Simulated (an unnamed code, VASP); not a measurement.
**One calculation of MnS, two programs**

```xyz
2
Lattice="1.9966 1.1528 3.2572 -1.9966 1.1528 3.2572 0.0000 -2.3055 3.2572" Properties=species:S:1:pos:R:3 pbc="T T T"
Mn    0.0000    0.0000    9.7724
S     0.0000    0.0000    7.3277
```

Alike in both runs: functional PBE; k mesh 6 × 6 × 6; occupations gaussian, width 0.1 eV; collinear spin.

The unnamed code relaxed the structure, and its values are those at the end. VASP's run is a single point on that final structure, the one shown.

|  | VASP | unnamed code |
| --- | --- | --- |
| version | VASP 6.6.1 | unnamed code |
| potentials or method | VASP PAW PBE potentials, release 64 (Mn_pv, S) | scalar-relativistic, plane waves, PAW |
| plane-wave cutoff (eV) | 520 | 420 |
| valence electrons in the cell | 19 | 21 |

The unnamed code gave:

```
gap on the k mesh at the Fermi level (eV)                     : none
pressure (GPa)                                                : -0.1
net moment per atom (μB)                                      : 2.48
size of the moment on the site where the two differ most (μB) : 4.21
```

Question: Which values does VASP return?

Answer: gap on the k mesh at the Fermi level (eV): none; pressure (GPa): -0.1; net moment per atom (μB): 2.48; size of the moment on the site where the two differ most (μB): 4.36.

Site moments also hang on the region over which each program counts them. A gap of «none» marks a metal or a gap that the smearing closes. VASP's potentials hold 19 valence electrons a cell and the unnamed code's 21, so a difference there can come from the potentials and not from the codes.

Run times:

- unnamed code: 93 s of wall time on 1 thread of an Intel Xeon at 2.5 GHz (Skylake/Cascade Lake), started by `dft run input.yaml --threads 1 --pin off --max-ram 2560MiB --backend cpu --events-out ev --progress --plain --runs-dir out`.

Each run was timed once on a shared host, so it is rough. The unnamed code's time covers its whole relaxation, of 8 steps. The unnamed code was a development build.
